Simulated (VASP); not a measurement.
**IrO2: electric field gradients with PBEsol**

The system is IrO2.

```
Ir O
1.0
     4.46880    0.00000    0.00000
     0.00000    4.46880    0.00000
     0.00000    0.00000    3.12489
Ir O
2 4
Direct
  0.00000 0.00000 0.00000
  0.50000 0.50000 0.50000
  0.31100 0.31100 0.00000
  0.18900 0.81100 0.50000
  0.68900 0.68900 0.00000
  0.81100 0.18900 0.50000
```

| Quantity | Value |
| --- | --- |
| Program | VASP 6.6.1 |
| Task | electric field gradients |
| Functional | PBEsol |
| Potentials or basis | VASP PAW PBE potentials, release 64 (Ir, O) |
| Cutoff | 520 eV |
| k mesh | 8 × 8 × 11 |
| Occupations | fermi-dirac, width 0.05 eV |
| Spin | no spin polarisation |
| Dipole correction | no |
| Further INCAR settings | ALGO = Normal; EDIFF = 1e-08; NBANDS = 30 |

```json
{
 "Pressure": "7.6 GPa",
 "Largest force": "0.672 eV/Å",
 "Band gap on the k mesh": "zero (bands 21 and 22 overlap by 1.26 eV)",
 "Largest electric field gradient by atom": "Ir -254.0; O -93.9 V/Å²"
}
```

Forces in eV/Å, atoms in the order of the input:
```
Ir   0.000  0.000  0.000
Ir   0.000  0.000  0.000
O   -0.475 -0.475  0.000
O    0.475 -0.475  0.000
O    0.475  0.475  0.000
O   -0.475  0.475  0.000
```

Stress tensor (GPa, compression positive):
```
 4.09  0.00  0.00
 0.00  4.09  0.00
 0.00  0.00 14.57
```

Levels at points of the mesh, in eV from the Fermi level:
```
           k point  band 18  band 19  band 20  band 21  band 22  band 23  band 24  band 25
(0.00, 0.00, 0.00)    -2.55    -2.55    -2.27    -2.24     0.76     1.29     4.17     4.45
(0.50, 0.00, 0.00)    -1.65    -1.43    -1.43    -0.29    -0.29     3.69     3.69     3.86
(0.50, 0.50, 0.00)    -2.58    -2.51    -2.51     0.21     0.21     2.57     2.57     4.44
```

Electric field gradients, principal values (V/Å²):
```
atom   least   middle  greatest (by size)
1 Ir  63.232  190.811            -254.044
2 Ir  63.232  190.811            -254.044
 3 O  38.152   55.699             -93.851
 4 O  38.152   55.699             -93.851
 5 O  38.152   55.699             -93.851
 6 O  38.152   55.699             -93.851
```

Wall time 3.8 min on 1 thread of Intel Xeon 8259CL, on a shared host, peak memory 0.28 GiB.

Caveat: the stress differs along the axes, from 4 to 15 GPa; without QUAD_EFG the Cq values of the log hold for a quadrupole moment of 1 mb, not for the nuclei; the PAW data sets were made with another functional, which shifts forces and pressure a little; spin-orbit coupling is left out, which moves the levels of the heavy elements.
